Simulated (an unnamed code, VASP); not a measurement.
## InAs: VASP beside the unnamed code

```xyz
2
Lattice="0.0000 3.2851 2.5624 3.2851 0.0000 2.5624 3.2851 3.2851 0.0000" Properties=species:S:1:pos:R:3 pbc="T T T"
In    0.0000    0.0000    0.0000
As    4.9277    4.9277    3.8436
```

Alike in both runs: task single point; functional r2SCAN; k mesh 10 × 10 × 10; occupations gaussian, width 0.03 eV; no spin polarisation.

```csv
,VASP,unnamed code
version,VASP 6.6.1,unnamed code
potentials or method,"VASP PAW PBE potentials, release 64 (In_d, As)","scalar-relativistic, plane waves, PAW"
plane-wave cutoff (eV),520,500
valence electrons in the cell,18,28
```

|  | VASP | unnamed code | unnamed code less VASP |
| --- | --- | --- | --- |
| gap on the k mesh at the Fermi level (eV) | 0.28 | 0.28 | 0.000 |
| least direct gap on the mesh (eV) | 0.54 | 0.54 | -0.004 |
| pressure (GPa) | 0.5 | 0.4 | -0.01 |
| traceless stress, the component that is largest in VASP (GPa) | 3.59 | 3.59 | -0.004 |

VASP's potentials were made for PBE, not for r2SCAN. With one functional, cell and mesh, what is left measures potentials, basis and numerics. VASP's potentials hold 18 valence electrons a cell and the unnamed code's 28, so a difference there can come from the potentials and not from the codes.

Run times:

|  | VASP | unnamed code |
| --- | --- | --- |
| wall time | not given | 7.8 s |
| run on | 1 core | 1 thread |
| processor | Intel Xeon 6975P-C (Granite Rapids) | AMD EPYC 9R45 (Zen 5) |
| launch command | `mpirun -np 1 vasp_std > vasp.out` | `dft run input.yaml --threads 1 --pin off --max-ram 2560MiB --backend cpu --events-out ev --progress --plain --runs-dir out` |

Each run was timed once on a host shared with other jobs, which can slow it. A time includes anything else that the run computed. The unnamed code was a development build. These times show the scale of the cost.
